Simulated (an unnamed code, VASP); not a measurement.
# One calculation of Al2Cd3P4, two programs

```
Al Cd P
1.0
     2.57443    1.48635   10.40802
    -2.57443    1.48635   10.40802
     0.00000   -2.97270   10.40802
Al Cd P
2 3 4
Direct
  0.57742 0.57742 0.57742
  0.42258 0.42258 0.42258
  0.08875 0.08875 0.08875
  0.91125 0.91125 0.91125
  0.00000 0.00000 0.00000
  0.00000 0.00000 0.50000
  0.50000 0.00000 0.00000
  0.00000 0.50000 0.00000
  0.50000 0.50000 0.50000
```

Alike in both runs: functional PBE; k mesh 6 × 6 × 6; occupations gaussian, width 0.1 eV; no spin polarisation.

The unnamed code relaxed the structure, and its values are those at the end. VASP's run is a single point on that final structure, the one shown.

```csv
,VASP,unnamed code
version,VASP 6.6.1,unnamed code
potentials or method,"VASP PAW PBE potentials, release 64 (Al, Cd, P)","scalar-relativistic, plane waves, PAW"
plane-wave cutoff (eV),520,420
valence electrons in the cell,62,86
```

|  | VASP | unnamed code | unnamed code less VASP |
| --- | --- | --- | --- |
| gap on the k mesh at the Fermi level (eV) | none | none | - |
| pressure (GPa) | -0.2 | -0.3 | -0.04 |
| rms of the force components (eV/Å) | 0.011 | 0.011 | +0.0001 |

A gap of «none» marks a metal or a gap that the smearing closes. VASP's potentials hold 62 valence electrons a cell and the unnamed code's 86, so a difference there can come from the potentials and not from the codes.

Time and hardware:

- unnamed code: 44 s of wall time on 1 thread of an Intel Xeon Platinum 8488C (Sapphire Rapids), started by `dft run input.yaml --threads 1 --pin off --max-ram 2560MiB --backend cpu --events-out ev --progress --plain --runs-dir out`.

Each run was timed once on a shared host, so it is rough. The unnamed code's time covers its whole relaxation, of 4 steps. The unnamed code was a development build. These times show the scale of the cost.
